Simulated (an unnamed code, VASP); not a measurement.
## K3RuW: VASP beside the unnamed code

```
K Ru W
1.0
     3.83611    2.21478    3.77834
    -3.83611    2.21478    3.77834
     0.00000   -4.42955    3.77834
K Ru W
3 1 1
Cartesian
  0.0000 2.2148 3.7783
  -1.9181 -1.1074 3.7783
  1.9181 -1.1074 3.7783
  0.0000 0.0000 5.6675
  0.0000 0.0000 0.0000
```

Alike in both runs: functional PBE; k mesh 3 × 3 × 3; occupations gaussian, width 0.2 eV; no spin polarisation.

The unnamed code relaxed the structure, and its values are those at the end. VASP's run is a single point on that final structure, the one shown.

```csv
,VASP,unnamed code
version,VASP 6.6.1,unnamed code
potentials or method,"VASP PAW PBE potentials, release 64 (K_sv, Ru_pv, W_sv)","scalar-relativistic, plane waves, PAW"
plane-wave cutoff (eV),500,420
valence electrons in the cell,55,57
```

```tsv
	VASP	unnamed code	unnamed code less VASP
gap on the k mesh at the Fermi level (eV)	none	none	-
pressure (GPa)	0.4	0.4	-0.03
```

A gap of «none» marks a metal or a gap that the smearing closes. With one functional, cell and mesh, what is left measures potentials, basis and numerics. VASP's potentials hold 55 valence electrons a cell and the unnamed code's 57, so a difference there can come from the potentials and not from the codes.

The k mesh is coarse, so the values compare programs but aren't converged. Spin-orbit coupling is off throughout.

How long it took:

|  | VASP | unnamed code |
| --- | --- | --- |
| wall time | not given | 15 s |
| run on | 1 core | 1 thread |
| processor | Intel Xeon 6975P-C (Granite Rapids) | Intel Xeon 6975P-C (Granite Rapids) |
| launch command | `mpirun -np 1 vasp_std > vasp.out` | `dft run input.yaml --threads 1 --pin off --max-ram 2560MiB --backend cpu --events-out ev --progress --plain --runs-dir out` |

Each run was timed once on a host shared with other jobs, which can slow it. The unnamed code's time covers its whole relaxation, of 10 steps. The unnamed code was a development build.
